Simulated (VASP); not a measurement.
TaC, 2 atoms in the cell. It takes space group Fm-3m (No. 225, cubic). The conventional cell has a = 4.446 Å, b = 4.446 Å, c = 4.446 Å, α = 90.00°, β = 90.00°, γ = 90.00°. Within 2.9 Å of Ta (site symmetry m-3m) lie 6 C at 2.22 Å. C (site symmetry m-3m) has 6 Ta at 2.22 Å within 2.9 Å. 

```yaml
Program: VASP 6.6.1
Task: single point
Functional: PBE
Potentials_or_basis: VASP PAW PBE potentials, release 64 (Ta_pv, C)
Cutoff: 600 eV
k_mesh: 10 × 10 × 10
Occupations: gaussian, width 0.03 eV
Spin: no spin polarisation
Dipole_correction: no
Further_INCAR_settings: ALGO = Normal; EDIFF = 1e-06; NBANDS = 14
```

Potentials or basis: VASP PAW PBE potentials, release 64 (Ta_pv, C).

The run is started by

```bash
$ cat potpaw_PBE.64/Ta_pv/POTCAR potpaw_PBE.64/C/POTCAR > POTCAR
$ mpirun -np 1 vasp_std > vasp.out
```

Hardware: 1 thread of Intel Xeon 8259CL, with other jobs on the host.

Question: How long does it take, and how much memory?

Answer: Run time: 32 s on 1 thread of Intel Xeon 8259CL (shared host), peak memory 0.14 GiB. Counts: scf iterations 13, k points 47.
